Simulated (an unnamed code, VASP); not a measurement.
## One calculation of InCu3O3, two programs

File INCAR:

```
  ALGO = Fast
  EDIFF = 1E-6
  EDIFFG = -0.01
  ENCUT = 600
  GGA = PE
  IBRION = 2
  ISIF = 3
  ISMEAR = 0
  LASPH = T
  LCHARG = F
  LREAL = F
  LWAVE = F
  NELM = 100
  NSW = 100
  PREC = Accurate
  SIGMA = 0.1
```

The input KPOINTS:

```
k-points
0
Gamma
  6 6 6
```

Contents of POSCAR:

```
InCu3O3
1.0
    6.0103109183      0.0000000000      0.0000000000
   -3.0051554592      5.2050819399      0.0000000000
    0.0000000000      0.0000000000      5.7386731395
In Cu O
2 6 6
Direct
    0.0000000000      0.0000000000      0.0000000000
    0.0000000000      0.0000000000      0.5000000000
    0.0000000000      0.5000000000      0.0000000000
    0.0000000000      0.5000000000      0.5000000000
    0.5000000000      0.5000000000      0.0000000000
    0.5000000000      0.5000000000      0.5000000000
    0.5000000000      0.0000000000      0.0000000000
    0.5000000000      0.0000000000      0.5000000000
    0.0000000000      0.7104945119      0.7500000000
    0.0000000000      0.2895054881      0.2500000000
    0.2895054881      0.2895054881      0.7500000000
    0.7104945119      0.7104945119      0.2500000000
    0.7104945119      0.0000000000      0.7500000000
    0.2895054881      0.0000000000      0.2500000000
```

Input for the unnamed code:

```yaml
crystal:
  lattice:
    - [6.0103109183, 0.0, 0.0]
    - [-3.0051554592, 5.2050819399, 0.0]
    - [0.0, 0.0, 5.7386731395]
  atoms:
    - { symbol: In, position: [0.0, 0.0, 0.0] }
    - { symbol: In, position: [0.0, 0.0, 0.5] }
    - { symbol: Cu, position: [0.0, 0.5, 0.0] }
    - { symbol: Cu, position: [0.0, 0.5, 0.5] }
    - { symbol: Cu, position: [0.5, 0.5, 0.0] }
    - { symbol: Cu, position: [0.5, 0.5, 0.5] }
    - { symbol: Cu, position: [0.5, 0.0, 0.0] }
    - { symbol: Cu, position: [0.5, 0.0, 0.5] }
    - { symbol: O, position: [0.0, 0.7104945119, 0.75] }
    - { symbol: O, position: [0.0, 0.2895054881, 0.25] }
    - { symbol: O, position: [0.2895054881, 0.2895054881, 0.75] }
    - { symbol: O, position: [0.7104945119, 0.7104945119, 0.25] }
    - { symbol: O, position: [0.7104945119, 0.0, 0.75] }
    - { symbol: O, position: [0.2895054881, 0.0, 0.25] }
basis:
  ecutwfc: 420
kpoints:
  mp_grid: { grid: [6, 6, 6] }
hamiltonian:
  xc: pbe
scf:
  occupations: { method: gaussian, width: 0.1 }
output:
  forces: true
  stress: true
  eigenvalues: true
relax:
  adjacent_minimum: "off"
  f_tol: 0.01
  max_steps: 80
  cell: { stress_tol: 0.05 }
```

Alike in both runs: task relaxation of cell and atoms; functional PBE; k mesh 6 × 6 × 6; occupations gaussian, width 0.1 eV; no spin polarisation.

|  | VASP | unnamed code |
| --- | --- | --- |
| version | VASP 6.6.1 | unnamed code |
| potentials or method | VASP PAW PBE potentials, release 64 (In_d, Cu, O) | scalar-relativistic, plane waves, PAW |
| plane-wave cutoff (eV) | 600 | 420 |
| valence electrons in the cell | 128 | 176 |

The unnamed code gave:

```
gap on the k mesh at the Fermi level, each at its own relaxed structure (eV)  : none
relaxed volume (Å³/atom)                                                      : 12.79
relaxed length of the cell vector where the two differ most in proportion (Å) : 5.777
```

Which values does VASP return?

gap on the k mesh at the Fermi level, each at its own relaxed structure (eV): none; relaxed volume (Å³/atom): 12.82; relaxed length of the cell vector where the two differ most in proportion (Å): 5.784.

A gap of «none» marks a metal or a gap that the smearing closes. VASP's potentials hold 128 valence electrons a cell and the unnamed code's 176, so a difference there can come from the potentials and not from the codes.

How long it took:

|  | unnamed code | VASP |
| --- | --- | --- |
| wall time | 171 s | not given |
| run on | 1 thread | 1 core |
| processor | Intel Xeon Platinum 8259CL (Skylake/Cascade Lake) | virtual AMD Turin |
| launch command | `dft run input.yaml --threads 1 --pin off --max-ram 2560MiB --backend cpu --events-out ev --progress --plain --runs-dir out` | `mpirun -np 1 vasp_std > vasp.out` |

Each run was timed once on a shared host, so it is rough. The unnamed code's time covers its whole relaxation, of 5 steps. The unnamed code was a development build.
